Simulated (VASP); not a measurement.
The system is AlN.

```
CELL_PARAMETERS angstrom
3.11300 0.00000 0.00000
-1.55650 2.69594 0.00000
0.00000 0.00000 4.98100
ATOMIC_POSITIONS crystal
Al 0.33333 0.66667 0.00000
Al 0.66667 0.33333 0.50000
N 0.33333 0.66667 0.38000
N 0.66667 0.33333 0.88000
```

| Item | Value |
| --- | --- |
| Program | VASP 6.6.1 |
| Task | relaxation of cell and atoms |
| Functional | PBE |
| Potentials or basis | VASP PAW PBE potentials, release 64 (Al, N) |
| Cutoff | 600 eV |
| k mesh | 9 × 9 × 6 |
| Occupations | gaussian, width 0.01 eV |
| Spin | no spin polarisation |

At the start: pressure 3.3 GPa; volume 10.45 Å³/atom.

Where does the relaxation end?

Over 11 steps the energy falls by 2.1 meV/atom and the volume is 10.62 Å³/atom (+1.7 %); space group P6_3mc (No. 186, to 0.1 Å) before and after.

The path:
```csv
step,energy change (eV),largest force (eV/Å),pressure (GPa),volume (Å³)
1,0.0000,0.1290,3.35,41.80
2,-0.0017,0.0910,-2.80,43.14
3,-0.0083,0.0042,0.02,42.50
4,-0.0083,0.0019,-0.06,42.51
5,-0.0083,0.0055,0.03,42.49
6,-0.0083,0.0055,0.04,42.49
7,-0.0083,0.0053,0.03,42.49
8,-0.0083,0.0014,0.01,42.50
9,-0.0083,0.0024,-0.02,42.50
10,-0.0083,0.0004,-0.01,42.50
11,-0.0083,0.0006,0.00,42.50
```

Final structure:
```
Al N
1.0
     3.12805    0.00000    0.00000
    -1.56403    2.70897    0.00000
     0.00000    0.00000    5.01513
Al N
2 2
Cartesian
  0.0000 1.8060 5.0113
  1.5640 0.9030 2.5038
  0.0000 1.8060 1.9095
  1.5640 0.9030 4.4171
```

The PBE cell relaxation behind this (4 atoms in its input) took 1.8 min of wall time on one MPI rank of virtual AMD Turin. Launch command: `mpirun -np 1 vasp_std > vasp.out`. The host was shared, so the time is rough.
